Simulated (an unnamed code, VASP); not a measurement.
## Two plane-wave programs on ZnCu

```
CELL_PARAMETERS angstrom
3.08814 0.65857 0.65857
0.65857 3.08814 0.65857
0.65857 0.65857 3.08814
ATOMIC_POSITIONS crystal
Zn 0.50000 0.50000 0.50000
Cu 0.00000 0.00000 0.00000
```

Alike in both runs: task single point; functional PBE; k mesh 16 × 16 × 16; occupations gaussian, width 0.15 eV; no spin polarisation.

```csv
,VASP,unnamed code
version,VASP 6.6.1,unnamed code
potentials or method,"VASP PAW PBE potentials, release 64 (Zn, Cu)","scalar-relativistic, plane waves, PAW"
plane-wave cutoff (eV),520,520
valence electrons in the cell,23,31
```

|  | VASP | unnamed code | unnamed code less VASP |
| --- | --- | --- | --- |
| gap on the k mesh at the Fermi level (eV) | none | none | - |
| pressure (GPa) | 19.0 | 18.3 | -0.71 |
| traceless stress, the component that is largest in VASP (GPa) | -2.38 | -2.35 | +0.026 |

A gap of «none» marks a metal or a gap that the smearing closes. VASP's potentials hold 23 valence electrons a cell and the unnamed code's 31, so a difference there can come from the potentials and not from the codes.

Time and hardware:

- unnamed code: 16 s of wall time on 1 thread of an Arm Neoverse V1, started by `dft run input.yaml --threads 1 --pin off --max-ram 2048MiB --backend cpu --events-out ev --progress --plain --runs-dir out`.

Each time is that of a single run on a shared host, so it is rough. A time includes anything else that the run computed. The unnamed code was a development build.
